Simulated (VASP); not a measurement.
Input of a VASP 6.6.1 run:

Contents of INCAR:

```
ALGO = Normal
EDIFF = 1E-6
ENCUT = 400
GGA = PS
GGA_COMPAT = False
ISIF = 2
ISMEAR = 0
LASPH = True
LCHARG = False
LREAL = False
LWAVE = False
NBANDS = 38
NELM = 120
PREC = Accurate
SIGMA = 0.01
```

File KPOINTS:

```
k-points
0
Gamma
  2 1 1
```

The input POSCAR:

```
NaI
1.0
    4.6222093100      0.0000000000      0.0000000000
    0.0000000000      8.5394032000      0.0000000000
    0.0000000000      0.0000000000      7.7983840000
Na I
4 4
Direct
    0.2478719424      0.2463415710      0.2728308839
    0.7600056087      0.2552163130      0.7248191420
    0.2717600861      0.7498850739      0.2816028295
    0.7342795993      0.7478384438      0.7318000755
    0.2461000625      0.0006357587      0.7409574856
    0.7505661833     -0.0057413848      0.2530598647
    0.2483877131      0.5040142618      0.7441584051
    0.7524246019      0.5012214437      0.2598219067
```

Potentials or basis: VASP PAW PBE potentials, release 64 (Na_pv, I).

Run with:

```sh
$ cat potpaw_PBE.64/Na_pv/POTCAR potpaw_PBE.64/I/POTCAR > POTCAR
$ mpirun -np 1 vasp_std > vasp.out
```

(1) Estimate the largest force.

(2) Predict the band gap on the k mesh.

Answers

(1) 0.151 eV/Å.

(2) 2.57 eV.

Caveat: the k points lie up to 0.81 Å⁻¹ apart; the PAW data sets were made with another functional, which shifts forces and pressure a little; spin-orbit coupling is left out, which moves the levels of the heavy elements.

Run time: the PBEsol single point behind this (8 atoms in its input) took 23 s of wall time on one MPI rank of Intel Xeon Platinum 8259CL (Skylake/Cascade Lake). The host was shared with other jobs.
